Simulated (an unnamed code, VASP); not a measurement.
## TaS2: VASP beside the unnamed code

Contents of INCAR:

```
  PREC = Accurate
  ENCUT = 400
  EDIFF = 1E-6
  ISMEAR = 0
  SIGMA = 0.1
  LREAL = F
  LASPH = T
  NELM = 120
  ALGO = Normal
  ISIF = 2
  LWAVE = F
  LCHARG = F
  LDIPOL = T
  IDIPOL = 3
  DIPOL = 0.5 0.5 0.298
  GGA = PE
  IVDW = 12
  NBANDS = 18
  GGA_COMPAT = F
  NELMDL = -8
```

File KPOINTS:

```
regular mesh
0
Gamma
  9 9 1
```

File POSCAR:

```
TaS2
1.0
    3.3438573964      0.0000000000      0.0000000000
   -1.6719286982      2.8958654519      0.0000000000
    0.0000000000      0.0000000000     18.5845611639
Ta S
1 2
Direct
    0.0000000000      0.0000000000      0.2982196100
    0.3333333333      0.6666666667      0.3812068039
    0.6666666667      0.3333333333      0.2152324160
```

Input for the unnamed code:

```yaml
crystal:
  lattice:
    - [3.3438573964, 0.0, 0.0]
    - [-1.6719286982, 2.8958654519, 0.0]
    - [0.0, 0.0, 18.5845611639]
  atoms:
    - { symbol: Ta, position: [0.0, 0.0, 0.29821961] }
    - { symbol: S, position: [0.3333333333, 0.6666666667, 0.3812068039] }
    - { symbol: S, position: [0.6666666667, 0.3333333333, 0.215232416] }
basis:
  ecutwfc: 420
kpoints:
  mp_grid: { grid: [9, 9, 1] }
hamiltonian:
  xc: pbe
  dispersion: d3bj
scf:
  occupations: { method: gaussian, width: 0.1 }
output:
  forces: true
  eigenvalues: true
efield:
  axis: 3
  dipole_correction: true
  ramp_width: 0.04
```

Alike in both runs: task single point; functional PBE; dispersion D3(BJ); k mesh 9 × 9 × 1; occupations gaussian, width 0.1 eV; no spin polarisation.

|  | VASP | unnamed code |
| --- | --- | --- |
| version | VASP 6.6.1 | unnamed code |
| potentials or method | VASP PAW PBE potentials, release 64 (Ta_pv, S) | scalar-relativistic, plane waves, PAW |
| plane-wave cutoff (eV) | 400 | 420 |
| valence electrons in the cell | 23 | 25 |

VASP gave:

* gap on the k mesh at the Fermi level (eV): none
* rms of the force components (eV/Å): 0.006

Task: What did the unnamed code give for the same quantities?

Result: gap on the k mesh at the Fermi level (eV): none; rms of the force components (eV/Å): 0.002.

Atom by atom the forces differ by 0.003 eV/Å (rms over components). A gap of «none» marks a metal or a gap that the smearing closes. VASP's potentials hold 23 valence electrons a cell and the unnamed code's 25, so a difference there can come from the potentials and not from the codes.

Neither program's run includes spin-orbit coupling.

Run times:

|  | VASP | unnamed code |
| --- | --- | --- |
| wall time | not given | 3.1 s |
| run on | 1 core | 1 thread |
| processor | Intel Xeon 8259CL | Arm Neoverse V1 |
| launch command | `mpirun -np 1 vasp_std > vasp.out` | `dft run input.yaml --threads 1 --pin off --max-ram 3072MiB --backend cpu --events-out ev --progress --plain --runs-dir out` |

Each time is that of a single run on a host shared with other jobs, which can slow it. A time includes anything else that the run computed. The unnamed code was a development build.
